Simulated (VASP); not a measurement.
# GaSb (P4/nmm) in VASP: further runs

The runs below take GaSb through single point, with PBE.

All numbers are computed with VASP 6.6.1; they aren't measurements. Logs are shortened: lines on timing, memory, paths and dates and some standing lists are left out, and cuts for length are marked.

## (1) The cell of the first run

It takes space group P4/nmm (No. 129, tetragonal). Conventional cell: a = 4.638 Å, b = 4.638 Å, c = 4.675 Å, α = 90.00°, β = 90.00°, γ = 90.00°. Ga (site symmetry -4m2) has 8 Sb at 2.96 to 3.66 Å and 4 Ga at 3.28 Å within 3.9 Å. Within 3.9 Å of Sb (site symmetry 4mm) lie 8 Ga at 2.96 to 3.66 Å and 4 Sb at 3.43 Å.

## (2) Single point, PBE

File INCAR:

```
SYSTEM = GaSb
PREC     = Accurate       ! precision mode
ENCUT    = 520            ! plane-wave cutoff, eV
EDIFF    = 1E-6           ! SCF threshold, eV
ISMEAR   = 0              ! smearing method
SIGMA    = 0.1            ! smearing width, eV
LREAL    = .FALSE.        ! projectors in reciprocal space
LASPH    = .TRUE.         ! aspherical terms in the spheres
NELM     = 100            ! most SCF steps
ALGO     = Normal         ! electronic algorithm
ISIF     = 2              ! what is computed and relaxed
LWAVE    = .FALSE.        ! write WAVECAR
LCHARG   = .FALSE.        ! write CHGCAR
GGA      = PE             ! functional
NBANDS   = 26             ! bands
```

File KPOINTS:

```
regular mesh
0
G
  4 4 4
  0 0 0
```

File POSCAR:

```
GaSb
1.0
    4.6375825458      0.0000000000      0.0000000000
    0.0000000000      4.6375825458      0.0000000000
    0.0000000000      0.0000000000      4.6747893442
Ga Sb
2 2
Direct
    0.5000000000      0.5000000000      0.0000000000
    0.0000000000      0.0000000000      0.0000000000
    0.5000000000      0.0000000000      0.3939099258
    0.0000000000      0.5000000000      0.6060900742
```

Potentials or basis: VASP PAW PBE potentials, release 64 (Ga_d, Sb).

On the command line:

```bash
cat potpaw_PBE.64/Ga_d/POTCAR potpaw_PBE.64/Sb/POTCAR > POTCAR
mpirun -np 1 vasp_std > vasp.out
```

OUTCAR:

```text
SYSTEM = GaSb
   PREC = Accurate
   ENCUT = 520
   EDIFF = 1E-6
   ISMEAR = 0
   LREAL = .FALSE.
   LASPH = .TRUE.
   NELM = 100
   ISIF = 2
   GGA = PE

 ion  position               nearest neighbor table
   1  0.500  0.500  0.000-   3 2.96   4 2.96   3 2.96   4 2.96
   2  0.000  0.000  0.000-   3 2.96   4 2.96   4 2.96   3 2.96
   3  0.500  0.000  0.394-   1 2.96   2 2.96   1 2.96   2 2.96   4 3.43   4 3.43   4 3.43   4 3.43

   4  0.000  0.500  0.606-   1 2.96   2 2.96   2 2.96   1 2.96   3 3.43   3 3.43   3 3.43   3 3.43

  LATTYP: Found a simple tetragonal cell.
 ALAT       =     4.6375825458
 C/A-ratio  =     1.0080228865

  Lattice vectors:

 A1 = (   4.6375825458,   0.0000000000,   0.0000000000)
 A2 = (   0.0000000000,   4.6375825458,   0.0000000000)
 A3 = (   0.0000000000,   0.0000000000,   4.6747893442)

Analysis of symmetry for initial positions (statically):
=====================================================================
 Subroutine PRICEL returns:
 Original cell was already a primitive cell.

 Routine SETGRP: Setting up the symmetry group for a
 simple tetragonal supercell.

 Subroutine GETGRP returns: Found 16 space group operations
 (whereof  8 operations were pure point group operations)
 out of a pool of 16 trial point group operations.

The static configuration has the point symmetry D_2d.
 The point group associated with its full space group is D_4h.

Analysis of symmetry for dynamics (positions and initial velocities):
=====================================================================
 Subroutine PRICEL returns:
 Original cell was already a primitive cell.

 Routine SETGRP: Setting up the symmetry group for a
 simple tetragonal supercell.

 Subroutine GETGRP returns: Found 16 space group operations
 (whereof  8 operations were pure point group operations)
 out of a pool of 16 trial point group operations.

The dynamic configuration has the point symmetry D_2d.
 The point group associated with its full space group is D_4h.

 Subroutine INISYM returns: Found 16 space group operations
 (whereof  8 operations are pure point group operations),
 and found     1 'primitive' translations

----------------------------------------------------------------------------------------

                                     Primitive cell

  volume of cell :     100.5415

  direct lattice vectors                    reciprocal lattice vectors
     4.637582546  0.000000000  0.000000000     0.215629585  0.000000000  0.000000000
     0.000000000  4.637582546  0.000000000     0.000000000  0.215629585  0.000000000
     0.000000000  0.000000000  4.674789344     0.000000000  0.000000000  0.213913382

  length of vectors
     4.637582546  4.637582546  4.674789344     0.215629585  0.215629585  0.213913382

  position of ions in fractional coordinates (direct lattice)
     0.500000000  0.500000000  0.000000000
     0.000000000  0.000000000  0.000000000
     0.500000000  0.000000000  0.393909926
     0.000000000  0.500000000  0.606090074

  ion indices of the primitive-cell ions
   primitive index   ion index
                 1           1
                 2           2
                 3           3
                 4           4

----------------------------------------------------------------------------------------

 KPOINTS: regular mesh

Automatic generation of k-mesh.
 Grid dimensions read from file:
 generate k-points for:    4    4    4

 Generating k-lattice:

  Cartesian coordinates                     Fractional coordinates (reciprocal lattice)
     0.053907396  0.000000000  0.000000000     0.250000000  0.000000000  0.000000000
     0.000000000  0.053907396  0.000000000     0.000000000  0.250000000  0.000000000
     0.000000000  0.000000000  0.053478346     0.000000000  0.000000000  0.250000000

  Length of vectors
     0.053907396  0.053907396  0.053478346

  Shift w.r.t. Gamma in fractional coordinates (k-lattice)
     0.000000000  0.000000000  0.000000000

 Subroutine IBZKPT returns following result:
 ===========================================

 Found     18 irreducible k-points:

 Following reciprocal coordinates:
            Coordinates               Weight
  0.000000  0.000000  0.000000      1.000000
  0.250000  0.000000  0.000000      4.000000
  0.500000  0.000000  0.000000      2.000000
  0.250000  0.250000  0.000000      4.000000
  0.500000  0.250000  0.000000      4.000000
  0.500000  0.500000  0.000000      1.000000
[... 10 lines left out ...]
  0.500000  0.250000  0.500000      4.000000
  0.500000  0.500000  0.500000      1.000000
   k-points           NKPTS =     18   k-points in BZ     NKDIM =     18   number of bands    NBANDS=     26
   number of dos      NEDOS =    301   number of ions     NIONS =      4
   total plane-waves  NPLWV =  46656
   dimension x,y,z NGX =    36 NGY =   36 NGZ =   36
   dimension x,y,z NGXF=    72 NGYF=   72 NGZF=   72
   ions per type =               2   2
   NGX,Y,Z   is equivalent  to a cutoff of  12.91, 12.91, 12.80 a.u.
   NGXF,Y,Z  is equivalent  to a cutoff of  25.81, 25.81, 25.60 a.u.
 SYSTEM =  GaSb
   PREC   = accura    normal or accurate (medium, high low for compatibility)
   ISTART =      0    job   : 0-new  1-cont  2-samecut
   ICHARG =      2    charge: 1-file 2-atom 10-const
   ISPIN  =      1    spin polarized calculation?
   LNONCOLLINEAR =      F non collinear calculations
   LSORBIT =      F    spin-orbit coupling
   LASPH  =      T    aspherical Exc in radial PAW
   ENCUT  =  520.0 eV  38.22 Ry    6.18 a.u.   8.62  8.62  8.69*2*pi/ulx,y,z
   NELM   =    100;   NELMIN=  2; NELMDL= -5     # of ELM steps
   EDIFF  = 0.1E-05   stopping-criterion for ELM
   LREAL  =      F    real-space projection
   EDIFFG = 0.1E-04   stopping-criterion for IOM
   NSW    =      0    number of steps for IOM
   IBRION =     -1    ionic relax: 0-MD 1-quasi-New 2-CG
   NFREE  =      0    steps in history (QN), initial steepest desc. (CG)
   ISIF   =      2    stress and relaxation
   ISYM   =      2    0-nonsym 1-usesym 2-fastsym
   POTIM  = 0.5000    time-step for ionic-motion
   TEBEG  =    0.0;   TEEND  =   0.0 temperature during run
   PSTRESS=    0.0 pullay stress
   NELECT =      36.0000    total number of electrons
   NUPDOWN=      -1.0000    fix difference up-down
   EMIN   =  10.00;   EMAX   =-10.00  energy-range for DOS
   EFERMI =   0.00;   METHOD = LEGACY
   ISMEAR =     0;   SIGMA  =   0.10  broadening in eV -4-tet -1-fermi 0-gaus
   EFERMI_NEDOS =   21; number of points for ismear=-14 and -15
   IALGO  =     38    algorithm
   IMIX   =      4    mixing-type and parameters
     AMIX     =   0.40;   BMIX     =  1.00
     AMIX_MAG =   1.60;   BMIX_MAG =  1.00
  volume/ion in A,a.u.               =      25.14       169.62
  Fermi-wavevector in a.u.,A,eV,Ry     =   1.162502  2.196811 18.387076  1.351412
  Thomas-Fermi vector in A             =   2.299063
   LORBIT       =      0    0 simple, 1 ext, 2 COOP (PROOUT), +10 PAW based schemes
   GGA     = PE    functional components
   LHFCALC =     F    Hartree Fock is set to
   AEXX    =    0.0000 exact exchange contribution
   IVDW    =     0    specifies the selected vdW correction
   LEPSILON=     F    determine dielectric tensor
   LRPA    =     F    only Hartree local field effects (RPA)
 non-spin polarized calculation
 Gauss-broadening in eV      SIGMA  =   0.10
  energy-cutoff  :      520.00
  volume of cell :      100.54
 maximum number of plane-waves:      2738
 NGX is ok and might be reduce to    36
   NGX = 17   NGY = 17   NGZ = 17

 number of electron      35.9999982 magnetization

 Free energy of the ion-electron system (eV)
  ---------------------------------------------------
  ext. energy  EPLUGINS =         0.00000000
  ---------------------------------------------------
  free energy    TOTEN  =       -13.92393877 eV

  energy without entropy =      -13.90770203  energy(sigma->0) =      -13.91582040

 E-fermi :   5.9831     XC(G=0): -10.0576

 val. band max:        5.9303973098   @ k =   0.5000   0.0000   0.5000
 cond. band min:       5.9937281381   @ k =   0.2500   0.0000   0.0000
 fundamental gap:      0.0633308283
 Fermi energy:         5.9831204863

 k-point     1 :       0.0000    0.0000    0.0000
  band No.  band energies     occupation
      1      -8.6769      2.00000
      2      -8.6708      2.00000
      3      -8.6332      2.00000
      4      -8.6266      2.00000
      5      -8.6266      2.00000
      6      -8.5850      2.00000
[... 18 lines left out ...]
     25      12.0512      0.00000
     26      12.3713      0.00000

 k-point     2 :       0.2500    0.0000    0.0000
  band No.  band energies     occupation
      1      -8.6547      2.00000
      2      -8.6526      2.00000
      3      -8.6257      2.00000
      4      -8.6224      2.00000
      5      -8.6203      2.00000
      6      -8.5937      2.00000
[... 18 lines left out ...]
     25      11.7505      0.00000
     26      12.4237      0.00000

 k-point     3 :       0.5000    0.0000    0.0000
  band No.  band energies     occupation
      1      -8.6219      2.00000
      2      -8.6219      2.00000
      3      -8.6065      2.00000
      4      -8.6065      2.00000
      5      -8.6014      2.00000
      6      -8.6014      2.00000
[... 18 lines left out ...]
     25      11.3152      0.00000
     26      11.3152      0.00000

 k-point     4 :       0.2500    0.2500    0.0000
  band No.  band energies     occupation
      1      -8.6519      2.00000
      2      -8.6403      2.00000
      3      -8.6375      2.00000
      4      -8.6113      2.00000
      5      -8.6036      2.00000
      6      -8.6029      2.00000
[... 18 lines left out ...]
     25      10.7003      0.00000
     26      12.8165      0.00000
[... 322 lines left out ...]
      1      -8.6509      2.00000
      2      -8.6478      2.00000
      3      -8.6430      2.00000
      4      -8.6166      2.00000
      5      -8.6074      2.00000
      6      -8.5963      2.00000
[... 18 lines left out ...]
     25      11.5831      0.00000
     26      12.0304      0.00000

 k-point    17 :       0.5000    0.2500    0.5000
  band No.  band energies     occupation
      1      -8.6498      2.00000
      2      -8.6498      2.00000
      3      -8.6271      2.00000
      4      -8.6271      2.00000
      5      -8.6009      2.00000
      6      -8.6009      2.00000
[... 18 lines left out ...]
     25      12.8322      0.00000
     26      12.8322      0.00000

 k-point    18 :       0.5000    0.5000    0.5000
  band No.  band energies     occupation
      1      -8.6625      2.00000
      2      -8.6625      2.00000
      3      -8.6405      2.00000
      4      -8.6405      2.00000
      5      -8.5971      2.00000
      6      -8.5971      2.00000
[... 18 lines left out ...]
     25      13.0750      0.00000
     26      13.0750      0.00000

------------------------ aborting loop because EDIFF is reached ----------------------------------------

  FORCE on cell =-STRESS in cart. coord.  units (eV):
  Direction    XX          YY          ZZ          XY          YZ          ZX
  --------------------------------------------------------------------------------------
  -------------------------------------------------------------------------------------
  Total        0.0783804      0.0783804     -0.7386007      0.0000000     -0.0000000      0.0000000
  in kB        1.2490289      1.2490289    -11.7699583      0.0000000     -0.0000000      0.0000000
  external PRESSURE =      -3.0906335 kB  Pullay stress =       0.0000000 kB

 VOLUME and BASIS-vectors are now :
 -----------------------------------------------------------------------------
  energy-cutoff  :      520.00
  volume of cell :      100.54
      direct lattice vectors                 reciprocal lattice vectors
     4.637582546  0.000000000  0.000000000     0.215629585  0.000000000  0.000000000
     0.000000000  4.637582546  0.000000000     0.000000000  0.215629585  0.000000000
     0.000000000  0.000000000  4.674789344     0.000000000  0.000000000  0.213913382

 POSITION                                       TOTAL-FORCE (eV/Angst)
 -----------------------------------------------------------------------------------
      2.31879      2.31879      0.00000        -0.000000      0.000000      0.000000
      0.00000      0.00000      0.00000        -0.000000      0.000000      0.000000
      2.31879      0.00000      1.84145         0.000000     -0.000000     -0.238320
      0.00000      2.31879      2.83334        -0.000000     -0.000000      0.238320
 -----------------------------------------------------------------------------------
    total drift:                                0.000000      0.000000      0.000000

  FREE ENERGIE OF THE ION-ELECTRON SYSTEM (eV)
  ---------------------------------------------------
  free  energy   TOTEN  =       -13.9239387677 eV

  energy  without entropy=      -13.9077020325  energy(sigma->0) =      -13.91582040
```

It used 57 s of CPU time on 1 thread of AMD EPYC 7R13 Processor (Zen 3), on a shared host.

What came out:

| Quantity | Value |
| --- | --- |
| Free energy | -13.9239 eV |
| Pressure | -0.3 GPa |
| Largest force | 0.238 eV/Å |
| Band gap on the k mesh | zero (band 18 reaches 7.42 eV, above the bottom of band 19 at 5.10 eV) |

Forces on the atoms (eV/Å):
```
Ga   0.000  0.000  0.000
Ga   0.000  0.000  0.000
Sb   0.000  0.000 -0.238
Sb   0.000  0.000  0.238
```

Stress tensor (GPa, compression positive):
```
 0.12  0.00  0.00
 0.00  0.12  0.00
 0.00  0.00 -1.18
```

Caveat: spin-orbit coupling is left out, which moves the levels of the heavy elements.

## (3) Single point, PBE

This run uses another cell than the first one, of 25.79 Å³/atom, 1.026 times its volume.

File INCAR:

```
  PREC = Accurate
  ENCUT = 520
  EDIFF = 1E-6
  ISMEAR = 0
  SIGMA = 0.1
  LREAL = False
  LASPH = True
  NELM = 100
  ALGO = Normal
  ISIF = 2
  LWAVE = False
  LCHARG = False
  GGA = PE
  NBANDS = 26
```

File KPOINTS:

```
regular mesh
0
Gamma
  10 10 10
```

File POSCAR:

```
GaSb
1.0
    4.5433761748      0.0000000000      0.0000000000
    0.0000000000      4.5433761748      0.0000000000
    0.0000000000      0.0000000000      4.9971130220
Ga Sb
2 2
Direct
    0.5000000000      0.5000000000      0.0000000000
    0.0000000000      0.0000000000      0.0000000000
    0.5000000000      0.0000000000      0.3405413347
    0.0000000000      0.5000000000      0.6594586653
```

Potentials or basis: VASP PAW PBE potentials, release 64 (Ga_d, Sb).

On the command line:

```bash
cat potpaw_PBE.64/Ga_d/POTCAR potpaw_PBE.64/Sb/POTCAR > POTCAR
mpirun -np 1 vasp_std > vasp.out
```

It used 490 s of CPU time on 1 thread of AMD EPYC 7R13 Processor (Zen 3), with other jobs on the host.

The run converged. Its results:

* Free energy: -14.0176 eV
* Pressure: 0.1 GPa
* Largest force: 0.029 eV/Å
* Band gap on the k mesh: zero (band 18 reaches 6.70 eV, above the bottom of band 19 at 4.47 eV)

Forces in eV/Å, atoms in the order of the input:
```
Ga   0.000  0.000  0.000
Ga   0.000  0.000  0.000
Sb   0.000  0.000  0.029
Sb   0.000  0.000 -0.029
```

Levels at points of the mesh, in eV from the Fermi level:
| k point | band 14 | band 15 | band 16 | band 17 | band 18 | band 19 | band 20 | band 21 | band 22 | band 23 |
| --- | --- | --- | --- | --- | --- | --- | --- | --- | --- | --- |
| (0.00, 0.00, 0.00) | -3.17 | -3.17 | -3.09 | -0.99 | 1.02 | 1.02 | 1.81 | 2.70 | 3.15 | 3.29 |
| (0.50, 0.00, 0.00) | -4.58 | -2.43 | -2.43 | -1.47 | -1.47 | 1.18 | 1.18 | 3.69 | 3.69 | 4.63 |
| (0.50, 0.50, 0.00) | -6.70 | -1.60 | -1.60 | -0.98 | -0.98 | 0.38 | 0.38 | 1.32 | 1.32 | 7.01 |
| (0.00, 0.00, 0.50) | -2.82 | -1.94 | -1.94 | -1.43 | -1.43 | -1.21 | 1.38 | 2.87 | 4.20 | 5.12 |
| (0.50, 0.00, 0.50) | -6.39 | -1.00 | -1.00 | -0.20 | -0.20 | 0.03 | 0.03 | 2.48 | 2.48 | 5.00 |
| (0.50, 0.50, 0.50) | -5.97 | -3.95 | -3.95 | -3.45 | -3.45 | 5.07 | 5.07 | 5.61 | 5.61 | 6.71 |

Caveat: spin-orbit coupling is left out, which moves the levels of the heavy elements.
